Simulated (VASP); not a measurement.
# Ta5As4 (I4/m) in VASP: a series of runs, part 2 of 2

VASP 6.6.1.

**3. Single point, PBEsol**

The input, INCAR:

```
ALGO = Normal ; EDIFF = 1E-6
ENCUT = 520 ; GGA = PS
ISIF = 2 ; ISMEAR = -1
LASPH = True ; LCHARG = False
LREAL = False ; LWAVE = False
NBANDS = 48 ; NELM = 60
PREC = Accurate ; SIGMA = 0.1
```

The input, KPOINTS:

```
k-points
0
Gamma
  6 6 6
```

The input, POSCAR:

```
Ta5As4
1.0
    0.0000000000      0.0000000000      3.4391850000
    4.9124410000     -4.9124410000      1.7195930000
    4.9124410000      4.9124410000     -1.7195930000
Ta As
5 4
Direct
    0.0000000000      0.0000000000      0.0000000000
    0.3682000000      0.9368000000      0.6732000000
    0.3050000000      0.3268000000      0.9368000000
    0.6318000000      0.0632000000      0.3268000000
    0.6950000000      0.6732000000      0.0632000000
    0.2840000000      0.7678000000      0.3358000000
    0.0518000000      0.6642000000      0.7678000000
    0.7160000000      0.2322000000      0.6642000000
    0.9482000000      0.3358000000      0.2322000000
```

Potentials or basis: VASP PAW PBE potentials, release 64 (Ta_pv, As).

The run is started by

```
> cat potpaw_PBE.64/Ta_pv/POTCAR potpaw_PBE.64/As/POTCAR > POTCAR
> mpirun -np 1 vasp_std > vasp.out
```

OUTCAR:

```text
EDIFF = 1E-6
   ENCUT = 520
   GGA = PS
   ISIF = 2
   ISMEAR = -1
   LASPH = True
   LREAL = False
   NELM = 60
   PREC = Accurate

 ion  position               nearest neighbor table
   1  0.000  0.000  0.000-   7 2.84   9 2.84   8 2.84   6 2.84   5 2.88   3 2.88   2 2.88   4 2.88
                             2 2.88   4 2.88   3 2.88   5 2.88
   2  0.368  0.937  0.673-   6 2.62   7 2.64   7 2.64   8 2.68   8 2.68   1 2.88   1 2.88   4 3.09
                             4 3.09   3 3.27   5 3.27
   3  0.305  0.327  0.937-   7 2.62   8 2.64   8 2.64   9 2.68   9 2.68   1 2.88   1 2.88   5 3.09
                             5 3.09   2 3.27   4 3.27
   4  0.632  0.063  0.327-   8 2.62   9 2.64   9 2.64   6 2.68   6 2.68   1 2.88   1 2.88   2 3.09
                             2 3.09   5 3.27   3 3.27
   5  0.695  0.673  0.063-   9 2.62   6 2.64   6 2.64   7 2.68   7 2.68   1 2.88   1 2.88   3 3.09
                             3 3.09   4 3.27   2 3.27
   6  0.284  0.768  0.336-   2 2.62   5 2.64   5 2.64   4 2.68   4 2.68   1 2.84
   7  0.052  0.664  0.768-   3 2.62   2 2.64   2 2.64   5 2.68   5 2.68   1 2.84
   8  0.716  0.232  0.664-   4 2.62   3 2.64   3 2.64   2 2.68   2 2.68   1 2.84
   9  0.948  0.336  0.232-   5 2.62   4 2.64   4 2.64   3 2.68   3 2.68   1 2.84

  LATTYP: Found a body centered tetragonal cell.
 ALAT       =     9.8248820000
 C/A-ratio  =     0.3500484790

  Lattice vectors:

 A1 = (   4.9124410000,  -4.9124410000,  -1.7195920000)
 A2 = (  -4.9124410000,   4.9124410000,  -1.7195930000)
 A3 = (   4.9124410000,   4.9124410000,   1.7195920000)

Analysis of symmetry for initial positions (statically):
=====================================================================
 Subroutine PRICEL returns:
 Original cell was already a primitive cell.

 Routine SETGRP: Setting up the symmetry group for a
 body centered tetragonal supercell.

 Subroutine GETGRP returns: Found  8 space group operations
 (whereof  8 operations were pure point group operations)
 out of a pool of 16 trial point group operations.

The static configuration has the point symmetry C_4h.

Analysis of symmetry for dynamics (positions and initial velocities):
=====================================================================
 Subroutine PRICEL returns:
 Original cell was already a primitive cell.

 Routine SETGRP: Setting up the symmetry group for a
 body centered tetragonal supercell.

 Subroutine GETGRP returns: Found  8 space group operations
 (whereof  8 operations were pure point group operations)
 out of a pool of 16 trial point group operations.

The dynamic configuration has the point symmetry C_4h.

 Subroutine INISYM returns: Found  8 space group operations
 (whereof  8 operations are pure point group operations),
 and found     1 'primitive' translations

----------------------------------------------------------------------------------------

                                     Primitive cell

  volume of cell :     165.9894

  direct lattice vectors                    reciprocal lattice vectors
     0.000000000  0.000000000  3.439185000     0.000000000  0.101782423  0.290766562
     4.912441000 -4.912441000  1.719593000     0.101782393 -0.101782393  0.000000000
     4.912441000  4.912441000 -1.719593000     0.101782393  0.101782393  0.000000000

  length of vectors
     3.439185000  7.156895503  7.156895503     0.308066316  0.143942040  0.143942040

  position of ions in fractional coordinates (direct lattice)
     0.000000000  0.000000000  0.000000000
[... 76 lines left out ...]
   total plane-waves  NPLWV =  81648
   dimension x,y,z NGX =    28 NGY =   54 NGZ =   54
   dimension x,y,z NGXF=    56 NGYF=  108 NGZF=  108
   ions per type =               5   4
   NGX,Y,Z   is equivalent  to a cutoff of  13.53, 12.54, 12.54 a.u.
   NGXF,Y,Z  is equivalent  to a cutoff of  27.07, 25.09, 25.09 a.u.
 SYSTEM =  unknown system
   PREC   = accura    normal or accurate (medium, high low for compatibility)
   ISTART =      0    job   : 0-new  1-cont  2-samecut
   ICHARG =      2    charge: 1-file 2-atom 10-const
   ISPIN  =      1    spin polarized calculation?
   LNONCOLLINEAR =      F non collinear calculations
   LSORBIT =      F    spin-orbit coupling
   LASPH  =      T    aspherical Exc in radial PAW
   ENCUT  =  520.0 eV  38.22 Ry    6.18 a.u.   6.39 13.31 13.31*2*pi/ulx,y,z
   NELM   =     60;   NELMIN=  2; NELMDL= -5     # of ELM steps
   EDIFF  = 0.1E-05   stopping-criterion for ELM
   LREAL  =      F    real-space projection
   EDIFFG = 0.1E-04   stopping-criterion for IOM
   NSW    =      0    number of steps for IOM
   IBRION =     -1    ionic relax: 0-MD 1-quasi-New 2-CG
   NFREE  =      0    steps in history (QN), initial steepest desc. (CG)
   ISIF   =      2    stress and relaxation
   ISYM   =      2    0-nonsym 1-usesym 2-fastsym
   POTIM  = 0.5000    time-step for ionic-motion
   TEBEG  =    0.0;   TEEND  =   0.0 temperature during run
   PSTRESS=    0.0 pullay stress
   NELECT =      75.0000    total number of electrons
   NUPDOWN=      -1.0000    fix difference up-down
   EMIN   =  10.00;   EMAX   =-10.00  energy-range for DOS
   EFERMI =   0.00;   METHOD = LEGACY
   ISMEAR =    -1;   SIGMA  =   0.10  broadening in eV -4-tet -1-fermi 0-gaus
   EFERMI_NEDOS =   21; number of points for ismear=-14 and -15
   IALGO  =     38    algorithm
   IMIX   =      4    mixing-type and parameters
     AMIX     =   0.40;   BMIX     =  1.00
     AMIX_MAG =   1.60;   BMIX_MAG =  1.00
  volume/ion in A,a.u.               =      18.44       124.46
  Fermi-wavevector in a.u.,A,eV,Ry     =   1.256228  2.373927 21.471478  1.578109
  Thomas-Fermi vector in A             =   2.389946
   LORBIT       =      0    0 simple, 1 ext, 2 COOP (PROOUT), +10 PAW based schemes
   GGA     = PS    functional components
   LHFCALC =     F    Hartree Fock is set to
   AEXX    =    0.0000 exact exchange contribution
   IVDW    =     0    specifies the selected vdW correction
   LEPSILON=     F    determine dielectric tensor
   LRPA    =     F    only Hartree local field effects (RPA)
 non-spin polarized calculation
  energy-cutoff  :      520.00
  volume of cell :      165.99
 maximum number of plane-waves:      4515
 NGX is ok and might be reduce to    28

 number of electron      75.0000004 magnetization

 Free energy of the ion-electron system (eV)
  ---------------------------------------------------
  ext. energy  EPLUGINS =         0.00000000
  ---------------------------------------------------
  free energy    TOTEN  =       -88.18635860 eV

  energy without entropy =      -88.06787086  energy(sigma->0) =      -88.12711473

 E-fermi :   5.8283     XC(G=0): -11.6992

 val. band max:        5.8191176943   @ k =   0.3333   0.1667   0.0000
 cond. band min:       5.8414792066   @ k =   0.3333  -0.3333   0.3333
 fundamental gap:      0.0223615123
 Fermi energy:         5.8283089106

 k-point     1 :       0.0000    0.0000    0.0000
  band No.  band energies     occupation
      1     -28.7175      2.00000
      2     -28.7019      2.00000
      3     -28.7019      2.00000
      4     -28.6268      2.00000
      5     -28.5152      2.00000
      6     -28.5152      2.00000
[... 1213 lines left out ...]
     47       9.1342      0.00000
     48       9.1867      0.00000

 [... further k-points ...]

------------------------ aborting loop because EDIFF is reached ----------------------------------------

  FORCE on cell =-STRESS in cart. coord.  units (eV):
  Direction    XX          YY          ZZ          XY          YZ          ZX
  --------------------------------------------------------------------------------------
  -------------------------------------------------------------------------------------
  Total       -1.9998541     -1.9998541     -3.6340087      0.0000004      0.0000002      0.0000000
  in kB      -19.3031714    -19.3031714    -35.0765057      0.0000036      0.0000020      0.0000000
  external PRESSURE =     -24.5609495 kB  Pullay stress =       0.0000000 kB

 VOLUME and BASIS-vectors are now :
 -----------------------------------------------------------------------------
  energy-cutoff  :      520.00
  volume of cell :      165.99
      direct lattice vectors                 reciprocal lattice vectors
     0.000000000  0.000000000  3.439185000     0.000000000  0.101782423  0.290766562
     4.912441000 -4.912441000  1.719593000     0.101782393 -0.101782393  0.000000000
     4.912441000  4.912441000 -1.719593000     0.101782393  0.101782393  0.000000000

 POSITION                                       TOTAL-FORCE (eV/Angst)
 -----------------------------------------------------------------------------------
      0.00000      0.00000      0.00000         0.000000     -0.000000     -0.000000
      7.90903     -1.29492      1.71959         0.146246      0.016747     -0.000000
      6.20736      2.99659     -0.00000        -0.016747      0.146246     -0.000000
      1.91585      1.29492      1.71959        -0.146246     -0.016747      0.000000
      3.61752     -2.99659      3.43919         0.016747     -0.146246      0.000000
      5.42137     -2.12217      1.71959         0.032275      0.018094     -0.000000
      7.03462      0.50893     -0.00000        -0.018094      0.032275     -0.000000
      4.40351      2.12217      1.71959        -0.032275     -0.018094      0.000000
      2.79027     -0.50893      3.43919         0.018094     -0.032275      0.000000
 -----------------------------------------------------------------------------------
    total drift:                               -0.000000     -0.000000      0.000000

  FREE ENERGIE OF THE ION-ELECTRON SYSTEM (eV)
  ---------------------------------------------------
  free  energy   TOTEN  =       -88.1863586047 eV

  energy  without entropy=      -88.0678708632  energy(sigma->0) =      -88.12711473
```

Wall time 6.5 min (1 thread of Intel Xeon Platinum 8259CL at 2.50GHz (Skylake/Cascade Lake), shared host); peak memory 0.4 GiB.

What came out:

```
Free energy            : -88.1864 eV
Pressure               : -2.5 GPa
Largest force          : 0.147 eV/Å
Band gap on the k mesh : zero (an odd number of electrons rules out a gap without spin polarisation)
```

Forces in eV/Å, atoms in the order of the input:
```
Ta   0.000  0.000  0.000
Ta   0.146  0.017  0.000
Ta  -0.017  0.146  0.000
Ta  -0.146 -0.017  0.000
Ta   0.017 -0.146  0.000
As   0.032  0.018  0.000
As  -0.018  0.032  0.000
As  -0.032 -0.018  0.000
As   0.018 -0.032  0.000
```

Levels at points of the mesh, in eV from the Fermi level:
| k point | band 34 | band 35 | band 36 | band 37 | band 38 | band 39 | band 40 | band 41 | band 42 | band 43 |
| --- | --- | --- | --- | --- | --- | --- | --- | --- | --- | --- |
| (0.00, 0.00, 0.00) | -1.12 | -0.71 | -0.48 | -0.48 | -0.42 | 0.57 | 1.30 | 1.37 | 2.13 | 2.84 |
| (0.50, 0.00, 0.00) | -1.45 | -1.37 | -1.04 | -0.70 | -0.69 | 1.29 | 1.30 | 2.26 | 2.78 | 2.87 |
| (0.00, 0.50, 0.00) | -0.86 | -0.72 | -0.07 | -0.06 | 0.22 | 0.64 | 1.07 | 1.12 | 1.29 | 1.34 |
| (0.00, 0.50, 0.50) | -0.95 | -0.34 | -0.27 | -0.07 | 0.38 | 0.38 | 1.13 | 1.29 | 1.29 | 1.41 |

Caveat: the PAW data sets were made with another functional, which shifts forces and pressure a little; spin-orbit coupling is left out, which moves the levels of the heavy elements; an odd number of electrons without spin polarisation forces a metal; a magnetic or distorted state may lie lower.

The gap in the log of VASP goes by the Fermi energy; the results here count the filled bands.